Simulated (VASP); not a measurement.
# TiO2 (P4_2/mnm) in VASP: single point with HSE06

Aim: the single point of TiO2 with HSE06.

Everything below comes from runs of VASP 6.6.1. Logs are shortened: lines on timing, memory, paths and dates and some standing lists are left out, and cuts for length are marked.

### Step 1. The cell of the first run

The structure is tetragonal, space group P4_2/mnm (No. 136). The conventional cell has a = 4.594 Å, b = 4.594 Å, c = 2.959 Å, α = 90.00°, β = 90.00°, γ = 90.00°. Ti (site symmetry mmm) has 6 O at 1.95 to 1.98 Å within 2.6 Å. O (site symmetry m2m) has 3 Ti at 1.95 to 1.98 Å and 1 O at 2.54 Å within 2.6 Å.

### Step 2. Single point, HSE06

POSCAR reads:

```
TiO2
1.0
    4.5940000000      0.0000000000      0.0000000000
    0.0000000000      4.5940000000      0.0000000000
    0.0000000000      0.0000000000      2.9590000000
Ti O
2 4
Direct
    0.0000000000      0.0000000000      0.0000000000
    0.5000000000      0.5000000000      0.5000000000
    0.3048000000      0.3048000000      0.0000000000
    0.6952000000      0.6952000000      0.0000000000
    0.8048000000      0.1952000000      0.5000000000
    0.1952000000      0.8048000000      0.5000000000
```

INCAR.step1 reads:

```
ALGO = Normal
EDIFF = 1E-5
ENCUT = 520
GGA = PE
ISIF = 2
ISMEAR = 0
KPAR = 2
LASPH = T
LREAL = F
LWAVE = T
NBANDS = 33
NELM = 80
PREC = Accurate
SIGMA = 0.03
```

INCAR.step2 reads:

```
ALGO = Normal
EDIFF = 1E-6
ENCUT = 520
GGA = PE
HFSCREEN = 0.2079
ISIF = 2
ISMEAR = 0
ISTART = 1
KPAR = 2
LASPH = T
LCHARG = T
LHFCALC = T
LREAL = F
LVHAR = T
LWAVE = F
NBANDS = 33
NELM = 80
PREC = Accurate
PRECFOCK = Fast
SIGMA = 0.03
```

KPOINTS reads:

```
k-points
0
Gamma
  4 4 4
```

Potentials or basis: VASP PAW PBE potentials, release 64 (Ti_sv, O).

Run with:

```
$ cat potpaw_PBE.64/Ti_sv/POTCAR potpaw_PBE.64/O/POTCAR > POTCAR
$ cp INCAR.step1 INCAR
$ mpirun -np 2 vasp_std > vasp.out
$ cp INCAR.step2 INCAR
$ mpirun -np 2 vasp_std > vasp.out
```

OUTCAR:

```text
EDIFF = 1E-6
   ENCUT = 520
   GGA = PE
   HFSCREEN = 0.2079
   ISIF = 2
   ISMEAR = 0
   ISTART = 1
   LASPH = T
   LHFCALC = T
   LREAL = F
   NELM = 80
   PREC = Accurate
   PRECFOCK = Fast

 ion  position               nearest neighbor table
   1  0.000  0.000  0.000-   5 1.95   6 1.95   5 1.95   6 1.95   3 1.98   4 1.98
   2  0.500  0.500  0.500-   3 1.95   4 1.95   3 1.95   4 1.95   5 1.98   6 1.98
   3  0.305  0.305  0.000-   2 1.95   2 1.95   1 1.98
   4  0.695  0.695  0.000-   2 1.95   2 1.95   1 1.98
   5  0.805  0.195  0.500-   1 1.95   1 1.95   2 1.98
   6  0.195  0.805  0.500-   1 1.95   1 1.95   2 1.98

  LATTYP: Found a simple tetragonal cell.
 ALAT       =     4.5940000000
 C/A-ratio  =     0.6441010013

  Lattice vectors:

 A1 = (   4.5940000000,   0.0000000000,   0.0000000000)
 A2 = (   0.0000000000,   4.5940000000,   0.0000000000)
 A3 = (   0.0000000000,   0.0000000000,   2.9590000000)

Analysis of symmetry for initial positions (statically):
=====================================================================
 Subroutine PRICEL returns:
 Original cell was already a primitive cell.

 Routine SETGRP: Setting up the symmetry group for a
 simple tetragonal supercell.

 Subroutine GETGRP returns: Found 16 space group operations
 (whereof  8 operations were pure point group operations)
 out of a pool of 16 trial point group operations.

The static configuration has the point symmetry D_2h.
 The point group associated with its full space group is D_4h.

Analysis of symmetry for dynamics (positions and initial velocities):
=====================================================================
 Subroutine PRICEL returns:
 Original cell was already a primitive cell.

 Routine SETGRP: Setting up the symmetry group for a
 simple tetragonal supercell.

 Subroutine GETGRP returns: Found 16 space group operations
 (whereof  8 operations were pure point group operations)
 out of a pool of 16 trial point group operations.

The dynamic configuration has the point symmetry D_2h.
 The point group associated with its full space group is D_4h.

 Subroutine INISYM returns: Found 16 space group operations
 (whereof  8 operations are pure point group operations),
 and found     1 'primitive' translations

----------------------------------------------------------------------------------------

                                     Primitive cell

  volume of cell :      62.4492

  direct lattice vectors                    reciprocal lattice vectors
     4.594000000  0.000000000  0.000000000     0.217675229  0.000000000  0.000000000
     0.000000000  4.594000000  0.000000000     0.000000000  0.217675229  0.000000000
     0.000000000  0.000000000  2.959000000     0.000000000  0.000000000  0.337952011

  length of vectors
     4.594000000  4.594000000  2.959000000     0.217675229  0.217675229  0.337952011

  position of ions in fractional coordinates (direct lattice)
     0.000000000  0.000000000  0.000000000
     0.500000000  0.500000000  0.500000000
     0.304800000  0.304800000  0.000000000
     0.695200000  0.695200000  0.000000000
     0.804800000  0.195200000  0.500000000
     0.195200000  0.804800000  0.500000000

  ion indices of the primitive-cell ions
   primitive index   ion index
                 1           1
                 2           2
                 3           3
                 4           4
                 5           5
                 6           6

----------------------------------------------------------------------------------------

 KPOINTS: k-points

Automatic generation of k-mesh.
 Grid dimensions read from file:
 generate k-points for:    4    4    4

 Generating k-lattice:

  Cartesian coordinates                     Fractional coordinates (reciprocal lattice)
     0.054418807  0.000000000  0.000000000     0.250000000  0.000000000  0.000000000
     0.000000000  0.054418807  0.000000000     0.000000000  0.250000000  0.000000000
     0.000000000  0.000000000  0.084488003     0.000000000  0.000000000  0.250000000

  Length of vectors
     0.054418807  0.054418807  0.084488003

  Shift w.r.t. Gamma in fractional coordinates (k-lattice)
     0.000000000  0.000000000  0.000000000

 Subroutine IBZKPT returns following result:
 ===========================================

 Found     18 irreducible k-points:

 Following reciprocal coordinates:
            Coordinates               Weight
  0.000000  0.000000  0.000000      1.000000
  0.250000  0.000000  0.000000      4.000000
  0.500000  0.000000  0.000000      2.000000
  0.250000  0.250000  0.000000      4.000000
  0.500000  0.250000  0.000000      4.000000
  0.500000  0.500000  0.000000      1.000000
[... 10 lines left out ...]
  0.500000  0.250000  0.500000      4.000000
  0.500000  0.500000  0.500000      1.000000
   k-points           NKPTS =     18   k-points in BZ     NKDIM =     64   number of bands    NBANDS=     33
   number of dos      NEDOS =    301   number of ions     NIONS =      6
   total plane-waves  NPLWV =  31104
   dimension x,y,z NGX =    36 NGY =   36 NGZ =   24
   dimension x,y,z NGXF=    72 NGYF=   72 NGZF=   48
   ions per type =               2   4
   NGX,Y,Z   is equivalent  to a cutoff of  13.03, 13.03, 13.48 a.u.
   NGXF,Y,Z  is equivalent  to a cutoff of  26.06, 26.06, 26.97 a.u.
 SYSTEM =  unknown system
   PREC   = accura    normal or accurate (medium, high low for compatibility)
   ISTART =      1    job   : 0-new  1-cont  2-samecut
   ICHARG =      0    charge: 1-file 2-atom 10-const
   ISPIN  =      1    spin polarized calculation?
   LNONCOLLINEAR =      F non collinear calculations
   LSORBIT =      F    spin-orbit coupling
   LASPH  =      T    aspherical Exc in radial PAW
   ENCUT  =  520.0 eV  38.22 Ry    6.18 a.u.   8.54  8.54  5.50*2*pi/ulx,y,z
   NELM   =     80;   NELMIN=  2; NELMDL=  0     # of ELM steps
   EDIFF  = 0.1E-05   stopping-criterion for ELM
   LREAL  =      F    real-space projection
   EDIFFG = 0.1E-04   stopping-criterion for IOM
   NSW    =      0    number of steps for IOM
   IBRION =     -1    ionic relax: 0-MD 1-quasi-New 2-CG
   NFREE  =      0    steps in history (QN), initial steepest desc. (CG)
   ISIF   =      2    stress and relaxation
   ISYM   =      3    0-nonsym 1-usesym 2-fastsym
   POTIM  = 0.5000    time-step for ionic-motion
   TEBEG  =    0.0;   TEEND  =   0.0 temperature during run
   PSTRESS=    0.0 pullay stress
   NELECT =      48.0000    total number of electrons
   NUPDOWN=      -1.0000    fix difference up-down
   EMIN   =  10.00;   EMAX   =-10.00  energy-range for DOS
   EFERMI =   0.00;   METHOD = LEGACY
   ISMEAR =     0;   SIGMA  =   0.03  broadening in eV -4-tet -1-fermi 0-gaus
   EFERMI_NEDOS =   21; number of points for ismear=-14 and -15
   IALGO  =     38    algorithm
   IMIX   =      1    mixing-type and parameters
     AMIX     =   0.40;   BMIX     =  1.00
     AMIX_MAG =   1.60;   BMIX_MAG =  1.00
  volume/ion in A,a.u.               =      10.41        70.24
  Fermi-wavevector in a.u.,A,eV,Ry     =   1.499614  2.833860 30.597370  2.248843
  Thomas-Fermi vector in A             =   2.611221
   LORBIT       =      0    0 simple, 1 ext, 2 COOP (PROOUT), +10 PAW based schemes
   GGA     = PE    functional components
   LHFCALC =     T    Hartree Fock is set to
   PRECFOCK=fast      Normal, Fast or Accurate (Low or Medium for compatibility)
   ENCUT4O =  -1.0   cutoff for four orbital integrals eV
   NKREDX  =     1    reduce k-point grid by
   NKREDY  =     1    reduce k-point grid by
   NKREDZ  =     1    reduce k-point grid by
   AEXX    =    0.2500 exact exchange contribution
   HFSCREEN=    0.2079 screening length (either q_TF or 0.3 A-1)
   HFSCREENC=   0.2079 screening length for correlation (either q_TF or 0.3 A-1)
   ENCUTFOCK=  -1.0 apply spherical cutoff to Coloumb kernel
   IVDW    =     0    specifies the selected vdW correction
   LEPSILON=     F    determine dielectric tensor
   LRPA    =     F    only Hartree local field effects (RPA)
 non-spin polarized calculation
 Gauss-broadening in eV      SIGMA  =   0.03
  energy-cutoff  :      520.00
  volume of cell :       62.45
 maximum number of plane-waves:      1720
 NGX is ok and might be reduce to    36

 number of electron      48.0000021 magnetization

 Free energy of the ion-electron system (eV)
  ---------------------------------------------------
  ext. energy  EPLUGINS =         0.00000000
  ---------------------------------------------------
  free energy    TOTEN  =       -66.24809284 eV

  energy without entropy =      -66.24809284  energy(sigma->0) =      -66.24809284

 E-fermi :   4.2129     XC(G=0):  -9.3680

 val. band max:        3.9031908993   @ k =   0.0000   0.0000   0.0000
 cond. band min:       7.2579226003   @ k =   0.0000   0.0000   0.0000
 fundamental gap:      3.3547317009
 Fermi energy:         4.2129258883

 k-point     1 :       0.0000    0.0000    0.0000
  band No.  band energies     occupation
      1     -57.3954      2.00000
      2     -57.3773      2.00000
      3     -32.0451      2.00000
      4     -32.0451      2.00000
      5     -31.8670      2.00000
      6     -31.8670      2.00000
[... 25 lines left out ...]
     32      12.1935      0.00000
     33      12.1935      0.00000

 k-point     2 :       0.2500    0.0000    0.0000
  band No.  band energies     occupation
      1     -57.3928      2.00000
      2     -57.3799      2.00000
      3     -32.0239      2.00000
      4     -32.0225      2.00000
      5     -31.8917      2.00000
      6     -31.8901      2.00000
[... 25 lines left out ...]
     32      11.9568      0.00000
     33      12.0011      0.00000
[... 538 lines left out ...]
     32      10.6432      0.00000
     33      12.3582      0.00000

 k-point    18 :       0.5000    0.5000    0.5000
  band No.  band energies     occupation
      1     -57.3449      2.00000
      2     -57.3449      2.00000
      3     -32.2736      2.00000
      4     -32.2736      2.00000
      5     -31.8914      2.00000
      6     -31.8914      2.00000
[... 25 lines left out ...]
     32      11.4147      0.00000
     33      11.4776      0.00000

------------------------ aborting loop because EDIFF is reached ----------------------------------------

  FORCE on cell =-STRESS in cart. coord.  units (eV):
  Direction    XX          YY          ZZ          XY          YZ          ZX
  --------------------------------------------------------------------------------------
  -------------------------------------------------------------------------------------
  Total       -0.8103739     -0.8103739     -1.1180559      0.0000000      0.0000000      0.0000000
  in kB      -20.7906976    -20.7906976    -28.6844920      0.0000000      0.0000000      0.0000000
  external PRESSURE =     -23.4219624 kB  Pullay stress =       0.0000000 kB

 VOLUME and BASIS-vectors are now :
 -----------------------------------------------------------------------------
  energy-cutoff  :      520.00
  volume of cell :       62.45
      direct lattice vectors                 reciprocal lattice vectors
     4.594000000  0.000000000  0.000000000     0.217675229  0.000000000  0.000000000
     0.000000000  4.594000000  0.000000000     0.000000000  0.217675229  0.000000000
     0.000000000  0.000000000  2.959000000     0.000000000  0.000000000  0.337952011

 POSITION                                       TOTAL-FORCE (eV/Angst)
 -----------------------------------------------------------------------------------
      0.00000      0.00000      0.00000         0.000000     -0.000000      0.000000
      2.29700      2.29700      1.47950         0.000000     -0.000000      0.000000
      1.40025      1.40025      0.00000         0.065176      0.065176      0.000000
      3.19375      3.19375      0.00000        -0.065176     -0.065176     -0.000000
      3.69725      0.89675      1.47950         0.065176     -0.065176      0.000000
      0.89675      3.69725      1.47950        -0.065176      0.065176     -0.000000
 -----------------------------------------------------------------------------------
    total drift:                                0.000003     -0.000000     -0.000002

  FREE ENERGIE OF THE ION-ELECTRON SYSTEM (eV)
  ---------------------------------------------------
  free  energy   TOTEN  =       -66.2480928448 eV

  energy  without entropy=      -66.2480928448  energy(sigma->0) =      -66.24809284
```

It took 54 min on 2 MPI ranks of Intel Xeon Platinum 8375C at 2.90GHz (Ice Lake), shared host; peak memory 0.3 GiB.

Results:

```
Free energy            : -66.2481 eV
Pressure               : -2.3 GPa
Largest force          : 0.092 eV/Å
Band gap on the k mesh : 3.35 eV
```

Forces on the atoms (eV/Å):
```
Ti   0.000  0.000  0.000
Ti   0.000  0.000  0.000
O    0.065  0.065  0.000
O   -0.065 -0.065  0.000
O    0.065 -0.065  0.000
O   -0.065  0.065  0.000
```

Stress tensor (GPa, compression positive):
```
-2.08  0.00  0.00
 0.00 -2.08  0.00
 0.00  0.00 -2.87
```

Caveat: the k points lie up to 0.53 Å⁻¹ apart; the PAW data sets were made with another functional, which shifts forces and pressure a little.
